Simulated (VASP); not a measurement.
A run of VASP 6.6.1 is set up as follows.

The input INCAR:

```
SYSTEM = InAs
PREC = Accurate
ENCUT = 500
EDIFF = 1E-6
ISMEAR = 0
SIGMA = 0.1
LREAL = .False.
LASPH = .True.
NELM = 120
ALGO = Normal
ISIF = 2
LWAVE = .False.
LCHARG = .False.
GGA = PS
NBANDS = 16
GGA_COMPAT = .False.
```

KPOINTS

```
regular mesh
0
Gamma
  12 12 12
  0 0 0
```

File POSCAR:

```
InAs
1.0
    0.0000000000      3.0437484045      3.0437484045
    3.0437484045      0.0000000000      3.0437484045
    3.0437484045      3.0437484045      0.0000000000
In As
1 1
Direct
    0.0000000000      0.0000000000      0.0000000000
    0.2500000000      0.2500000000      0.2500000000
```

Potentials or basis: VASP PAW PBE potentials, release 64 (In_d, As).

Launch:

```bash
$ cat potpaw_PBE.64/In_d/POTCAR potpaw_PBE.64/As/POTCAR > POTCAR
$ mpirun -np 1 vasp_std > vasp.out
```

Task: What does it give for the pressure?

Result: 0.1 GPa.

Task: What does it give for the band gap on the k mesh?

Result: Zero (filled and empty bands touch).

Caveat: semilocal functionals underestimate gaps, and a narrow one can read as zero; the PAW data sets were made with another functional, which shifts forces and pressure a little; spin-orbit coupling is left out, which moves the levels of the heavy elements.

Timing: the PBEsol single point behind this (2 atoms in its input) took 22 s of wall time on one MPI rank of Intel Xeon 8481C. The host was shared with other jobs, which can slow a run.
